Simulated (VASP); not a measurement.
# I (Fm-3m) in VASP: further runs

I is run at these levels: PBE; tasks: electric field gradients.

Program: VASP 6.6.1. These are calculated values, not measurements. Logs are shortened: lines on timing, memory, paths and dates and some standing lists are left out, and cuts for length are marked.

### Step 1. The cell of the first run

It takes space group Fm-3m (No. 225, cubic). The conventional cell has a = 5.096 Å, b = 5.096 Å, c = 5.096 Å, α = 90.00°, β = 90.00°, γ = 90.00°. Within 4.7 Å of I (site symmetry m-3m) lie 12 I at 3.60 Å.

### Step 2. Electric field gradients, PBE (volume scaled by 0.9405)

Input file INCAR:

```
SYSTEM = I
PREC = Accurate
ENCUT = 520
EDIFF = 1E-8
ISMEAR = -1
SIGMA = 0.08
LREAL = .FALSE.
LASPH = .TRUE.
NELM = 80
ALGO = Normal
ISIF = 2
LWAVE = .FALSE.
LCHARG = .FALSE.
GGA = PE
LEFG = .TRUE.
NBANDS = 10
```

Input file KPOINTS:

```
regular mesh
0
G
  14 14 14
  0 0 0
```

Input file POSCAR:

```
I
1.0
    0.0000000000      2.5479550714      2.5479550714
    2.5479550714      0.0000000000      2.5479550714
    2.5479550714      2.5479550714      0.0000000000
I
1
Direct
    0.0000000000      0.0000000000      0.0000000000
```

Potentials or basis: VASP PAW PBE potentials, release 64 (I).

On the command line:

```console
$ cat potpaw_PBE.64/I/POTCAR > POTCAR
$ mpirun -np 1 vasp_std > vasp.out
```

OUTCAR:

```text
SYSTEM = I
   PREC = Accurate
   ENCUT = 520
   EDIFF = 1E-8
   ISMEAR = -1
   LREAL = .FALSE.
   LASPH = .TRUE.
   NELM = 80
   ISIF = 2
   GGA = PE

 ion  position               nearest neighbor table
   1  0.000  0.000  0.000-

  LATTYP: Found a face centered cubic cell.
 ALAT       =     5.0959101428

  Lattice vectors:

 A1 = (   0.0000000000,   2.5479550714,   2.5479550714)
 A2 = (   2.5479550714,   0.0000000000,   2.5479550714)
 A3 = (   2.5479550714,   2.5479550714,   0.0000000000)

Analysis of symmetry for initial positions (statically):
=====================================================================
 Subroutine PRICEL returns:
 Original cell was already a primitive cell.

 Routine SETGRP: Setting up the symmetry group for a
 face centered cubic supercell.

 Subroutine GETGRP returns: Found 48 space group operations
 (whereof 48 operations were pure point group operations)
 out of a pool of 48 trial point group operations.

The static configuration has the point symmetry O_h .

Analysis of symmetry for dynamics (positions and initial velocities):
=====================================================================
 Subroutine PRICEL returns:
 Original cell was already a primitive cell.

 Routine SETGRP: Setting up the symmetry group for a
 face centered cubic supercell.

 Subroutine GETGRP returns: Found 48 space group operations
 (whereof 48 operations were pure point group operations)
 out of a pool of 48 trial point group operations.

The dynamic configuration has the point symmetry O_h .

 Subroutine INISYM returns: Found 48 space group operations
 (whereof 48 operations are pure point group operations),
 and found     1 'primitive' translations

----------------------------------------------------------------------------------------

                                     Primitive cell

  volume of cell :      33.0830

  direct lattice vectors                    reciprocal lattice vectors
     0.000000000  2.547955071  2.547955071    -0.196235799  0.196235799  0.196235799
     2.547955071  0.000000000  2.547955071     0.196235799 -0.196235799  0.196235799
     2.547955071  2.547955071  0.000000000     0.196235799  0.196235799 -0.196235799

  length of vectors
     3.603352618  3.603352618  3.603352618     0.339890375  0.339890375  0.339890375

  position of ions in fractional coordinates (direct lattice)
     0.000000000  0.000000000  0.000000000

  ion indices of the primitive-cell ions
   primitive index   ion index
                 1           1

----------------------------------------------------------------------------------------

 KPOINTS: regular mesh

Automatic generation of k-mesh.
 Grid dimensions read from file:
 generate k-points for:   14   14   14

 Generating k-lattice:

  Cartesian coordinates                     Fractional coordinates (reciprocal lattice)
    -0.014016843  0.014016843  0.014016843     0.071428571  0.000000000  0.000000000
     0.014016843 -0.014016843  0.014016843     0.000000000  0.071428571  0.000000000
     0.014016843  0.014016843 -0.014016843     0.000000000  0.000000000  0.071428571

  Length of vectors
     0.024277884  0.024277884  0.024277884

  Shift w.r.t. Gamma in fractional coordinates (k-lattice)
     0.000000000  0.000000000  0.000000000

 Subroutine IBZKPT returns following result:
 ===========================================

 Found    104 irreducible k-points:

 Following reciprocal coordinates:
            Coordinates               Weight
  0.000000  0.000000  0.000000      1.000000
  0.071429  0.000000  0.000000      8.000000
  0.142857  0.000000  0.000000      8.000000
  0.214286  0.000000  0.000000      8.000000
  0.285714  0.000000  0.000000      8.000000
  0.357143  0.000000  0.000000      8.000000
[... 16 lines left out ...]
  0.214286  0.142857  0.000000     24.000000
  0.285714  0.142857  0.000000     24.000000
 [... further k-points ...]
   k-points           NKPTS =    104   k-points in BZ     NKDIM =    104   number of bands    NBANDS=     10
   number of dos      NEDOS =    301   number of ions     NIONS =      1
   total plane-waves  NPLWV =  21952
   dimension x,y,z NGX =    28 NGY =   28 NGZ =   28
   dimension x,y,z NGXF=    56 NGYF=   56 NGZF=   56
   ions per type =               1
   NGX,Y,Z   is equivalent  to a cutoff of  12.92, 12.92, 12.92 a.u.
   NGXF,Y,Z  is equivalent  to a cutoff of  25.84, 25.84, 25.84 a.u.
 SYSTEM =  I
   PREC   = accura    normal or accurate (medium, high low for compatibility)
   ISTART =      0    job   : 0-new  1-cont  2-samecut
   ICHARG =      2    charge: 1-file 2-atom 10-const
   ISPIN  =      1    spin polarized calculation?
   LNONCOLLINEAR =      F non collinear calculations
   LSORBIT =      F    spin-orbit coupling
   LASPH  =      T    aspherical Exc in radial PAW
   ENCUT  =  520.0 eV  38.22 Ry    6.18 a.u.   6.70  6.70  6.70*2*pi/ulx,y,z
   NELM   =     80;   NELMIN=  2; NELMDL= -5     # of ELM steps
   EDIFF  = 0.1E-07   stopping-criterion for ELM
   LREAL  =      F    real-space projection
   EDIFFG = 0.1E-06   stopping-criterion for IOM
   NSW    =      0    number of steps for IOM
   IBRION =     -1    ionic relax: 0-MD 1-quasi-New 2-CG
   NFREE  =      0    steps in history (QN), initial steepest desc. (CG)
   ISIF   =      2    stress and relaxation
   ISYM   =      2    0-nonsym 1-usesym 2-fastsym
   POTIM  = 0.5000    time-step for ionic-motion
   TEBEG  =    0.0;   TEEND  =   0.0 temperature during run
   PSTRESS=    0.0 pullay stress
   NELECT =       7.0000    total number of electrons
   NUPDOWN=      -1.0000    fix difference up-down
   EMIN   =  10.00;   EMAX   =-10.00  energy-range for DOS
   EFERMI =   0.00;   METHOD = LEGACY
   ISMEAR =    -1;   SIGMA  =   0.08  broadening in eV -4-tet -1-fermi 0-gaus
   EFERMI_NEDOS =   21; number of points for ismear=-14 and -15
   IALGO  =     38    algorithm
   IMIX   =      4    mixing-type and parameters
     AMIX     =   0.40;   BMIX     =  1.00
     AMIX_MAG =   1.60;   BMIX_MAG =  1.00
  volume/ion in A,a.u.               =      33.08       223.26
  Fermi-wavevector in a.u.,A,eV,Ry     =   0.975527  1.843478 12.948011  0.951652
  Thomas-Fermi vector in A             =   2.106073
   LORBIT       =      0    0 simple, 1 ext, 2 COOP (PROOUT), +10 PAW based schemes
   GGA     = PE    functional components
   LHFCALC =     F    Hartree Fock is set to
   AEXX    =    0.0000 exact exchange contribution
   IVDW    =     0    specifies the selected vdW correction
   LEPSILON=     F    determine dielectric tensor
   LRPA    =     F    only Hartree local field effects (RPA)
 non-spin polarized calculation
  energy-cutoff  :      520.00
  volume of cell :       33.08
 maximum number of plane-waves:       911
   NGX = 13   NGY = 13   NGZ = 13

 number of electron       7.0000000 magnetization

 Free energy of the ion-electron system (eV)
  ---------------------------------------------------
  ext. energy  EPLUGINS =         0.00000000
  ---------------------------------------------------
  free energy    TOTEN  =        -1.04456656 eV

  energy without entropy =       -1.01422528  energy(sigma->0) =       -1.02939592

 E-fermi :   5.2128     XC(G=0):  -9.3769

 val. band max:        5.2015089478   @ k =   0.5000   0.0714   0.0000
 cond. band min:       5.2495337316   @ k =  -0.2857   0.0714   0.0000
 fundamental gap:      0.0480247838
 Fermi energy:         5.2128157407

 k-point     1 :       0.0000    0.0000    0.0000
  band No.  band energies     occupation
      1      -8.5754      2.00000
      2       6.3250      0.00000
      3       6.3250      0.00000
      4       6.3250      0.00000
      5      12.7279      0.00000
      6      14.8455      0.00000
      7      14.8455      0.00000
      8      14.8455      0.00000
      9      16.8923      0.00000
     10      18.7823      0.00000

 k-point     2 :       0.0714    0.0000    0.0000
  band No.  band energies     occupation
      1      -8.5150      2.00000
      2       5.8655      0.00057
      3       6.2772      0.00000
      4       6.2772      0.00000
      5      13.0470      0.00000
      6      14.5221      0.00000
      7      14.9641      0.00000
      8      14.9641      0.00000
      9      17.6012      0.00000
     10      18.2538      0.00000

 k-point     3 :       0.1429    0.0000    0.0000
  band No.  band energies     occupation
      1      -8.3383      2.00000
      2       4.7850      1.99053
      3       6.1489      0.00002
      4       6.1489      0.00002
      5      13.1456      0.00000
      6      14.7951      0.00000
      7      15.2218      0.00000
      8      15.2218      0.00000
      9      17.5924      0.00000
     10      17.5924      0.00000

 k-point     4 :       0.2143    0.0000    0.0000
  band No.  band energies     occupation
      1      -8.0607      2.00000
      2       3.5046      2.00000
      3       5.9766      0.00014
      4       5.9766      0.00014
      5      12.6960      0.00000
      6      15.2698      0.00000
      7      15.2698      0.00000
      8      15.9684      0.00000
      9      17.5264      0.00000
     10      17.5264      0.00000

 k-point     5 :       0.2857    0.0000    0.0000
  band No.  band energies     occupation
      1      -7.7128      2.00000
      2       2.2683      2.00000
      3       5.8005      0.00129
      4       5.8005      0.00129
      5      12.2797      0.00000
      6      14.9597      0.00000
      7      14.9597      0.00000
      8      16.8958      0.00000
      9      17.9428      0.00000
     10      18.2282      0.00000

 k-point     6 :       0.3571    0.0000    0.0000
  band No.  band energies     occupation
      1      -7.3500      2.00000
      2       1.2280      2.00000
      3       5.6533      0.00809
      4       5.6533      0.00809
      5      11.9838      0.00000
      6      14.5983      0.00000
      7      14.5983      0.00000
      8      16.6176      0.00000
      9      19.1883      0.00000
     10      19.3705      0.00000
[... 183 lines left out ...]
 k-point    21 :      -0.0714    0.0714    0.0000
  band No.  band energies     occupation
      1      -8.4158      2.00000
      2       5.3336      0.36191
      3       5.9759      0.00014
      4       6.2976      0.00000
      5      13.4573      0.00000
      6      14.1048      0.00000
      7      15.0411      0.00000
      8      15.4252      0.00000
      9      17.3510      0.00000
     10      18.1314      0.00000

 k-point    22 :       0.1429    0.1429    0.0000
  band No.  band energies     occupation
      1      -8.2588      2.00000
      2       4.9689      1.90947
      3       5.7306      0.00309
      4       5.7306      0.00309
      5      13.1413      0.00000
      6      13.9401      0.00000
      7      15.9456      0.00000
      8      15.9456      0.00000
      9      16.1290      0.00000
     10      19.1314      0.00000

 k-point    23 :       0.2143    0.1429    0.0000
  band No.  band energies     occupation
      1      -8.0526      2.00000
      2       4.1201      2.00000
      3       5.4855      0.06409
      4       5.5554      0.02724
      5      12.8093      0.00000
      6      13.8392      0.00000
      7      15.5466      0.00000
      8      16.3647      0.00000
      9      17.1949      0.00000
     10      19.0979      0.00000

 k-point    24 :       0.2857    0.1429    0.0000
  band No.  band energies     occupation
      1      -7.7580      2.00000
      2       3.0330      2.00000
      3       5.2814      0.59595
      4       5.3271      0.38676
      5      12.6078      0.00000
      6      13.8431      0.00000
      7      15.2776      0.00000
      8      16.3681      0.00000
      9      18.6373      0.00000
     10      19.4249      0.00000

 [... further k-points ...]
[... 5 lines left out ...]
  --------------------------------------------------------------------------------------
  -------------------------------------------------------------------------------------
  Total        0.3420587      0.3420587      0.3420587      0.0000000      0.0000000     -0.0000000
  in kB       16.5655540     16.5655540     16.5655540      0.0000000      0.0000000     -0.0000000
  external PRESSURE =      16.5655540 kB  Pullay stress =       0.0000000 kB

 VOLUME and BASIS-vectors are now :
 -----------------------------------------------------------------------------
  energy-cutoff  :      520.00
  volume of cell :       33.08
      direct lattice vectors                 reciprocal lattice vectors
     0.000000000  2.547955071  2.547955071    -0.196235799  0.196235799  0.196235799
     2.547955071  0.000000000  2.547955071     0.196235799 -0.196235799  0.196235799
     2.547955071  2.547955071  0.000000000     0.196235799  0.196235799 -0.196235799

 POSITION                                       TOTAL-FORCE (eV/Angst)
 -----------------------------------------------------------------------------------
      0.00000      0.00000      0.00000         0.000000     -0.000000      0.000000
 -----------------------------------------------------------------------------------
    total drift:                                0.000000      0.000000      0.000000

  FREE ENERGIE OF THE ION-ELECTRON SYSTEM (eV)
  ---------------------------------------------------
  free  energy   TOTEN  =        -1.0445665591 eV

  energy  without entropy=       -1.0142252799  energy(sigma->0) =       -1.02939592

 Electric field gradients (V/A^2)
---------------------------------------------------------------------
 ion       V_xx      V_yy      V_zz      V_xy      V_xz      V_yz
---------------------------------------------------------------------
   1      -0.000     0.000    -0.000    -0.000    -0.000    -0.000
---------------------------------------------------------------------

 Electric field gradients after diagonalization (V/A^2)
 (convention: |V_zz| > |V_xx| > |V_yy|)
----------------------------------------------------------------------
 ion       V_xx      V_yy      V_zz     asymmetry (V_yy - V_xx)/ V_zz
----------------------------------------------------------------------
   1       0.000     0.000    -0.000       0.000
----------------------------------------------------------------------

           NMR quadrupolar parameters

 Cq : quadrupolar parameter    Cq=e*Q*V_zz/h
 eta: asymmetry parameters     (V_yy - V_xx)/ V_zz
 Q  : nuclear electric quadrupole moment in mb (millibarn)
----------------------------------------------------------------------
 ion       Cq(MHz)       eta       Q (mb)
----------------------------------------------------------------------
   1      -0.000       0.000       1.000
----------------------------------------------------------------------
```

Run time: 34 s. Hardware: 1 thread of Intel Xeon Platinum 8375C at 2.90GHz (Ice Lake), shared host; peak memory 0.17 GiB.

What came out:

```
Free energy : -1.0446 eV
Pressure    : 1.7 GPa
```

Caveat: without QUAD_EFG the Cq values of the log hold for a quadrupole moment of 1 mb, not for the nuclei; spin-orbit coupling is left out, which moves the levels of the heavy elements; an odd number of electrons without spin polarisation forces a metal; a magnetic or distorted state may lie lower.

(Continued in part 2 of 3.)
